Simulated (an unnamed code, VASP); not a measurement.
## One calculation of Ga2O3, two programs

```
CELL_PARAMETERS angstrom
2.49226 1.43891 4.48064
-2.49226 1.43891 4.48064
0.00000 -2.87782 4.48064
ATOMIC_POSITIONS crystal
Ga 0.35541 0.35541 0.35541
Ga 0.14459 0.14459 0.14459
Ga 0.64459 0.64459 0.64459
Ga 0.85541 0.85541 0.85541
O 0.55362 0.94638 0.25000
O 0.25000 0.55362 0.94638
O 0.94638 0.25000 0.55362
O 0.44638 0.05362 0.75000
O 0.75000 0.44638 0.05362
O 0.05362 0.75000 0.44638
```

Alike in both runs: task single point; functional PBE; k mesh 6 × 6 × 6; occupations fermi-dirac, width 0.02 eV; no spin polarisation.

|  | VASP | unnamed code |
| --- | --- | --- |
| version | VASP 6.6.1 | unnamed code |
| potentials or method | VASP PAW PBE potentials, release 64 (Ga_d, O) | plane waves, PAW |
| plane-wave cutoff (eV) | 520 | 420 |
| valence electrons in the cell | 88 | 88 |

```tsv
	VASP	unnamed code	unnamed code less VASP
gap on the k mesh at the Fermi level (eV)	2.85	2.85	+0.007
pressure (GPa)	10.5	9.4	-1.06
traceless stress, the component that is largest in VASP (GPa)	-0.84	-0.77	+0.076
rms of the force components (eV/Å)	0.028	0.022	-0.0058
```

Atom by atom the forces differ by 0.007 eV/Å (rms over components).

How long it took:

|  | VASP | unnamed code |
| --- | --- | --- |
| wall time | not given | 5.5 s |
| run on | 1 core | 4 threads |
| processor | AMD EPYC 9R45 (Zen 5) | Arm Neoverse V1 |
| launch command | `mpirun -np 1 vasp_std > vasp.out` | `dft run input.yaml --threads 4 --pin off --max-ram 9216MiB --backend cpu --events-out ev --progress --plain --runs-dir out` |

Each time is that of a single run on a shared host, so it is rough. A run may also have computed things that aren't shown. The unnamed code was a development build.
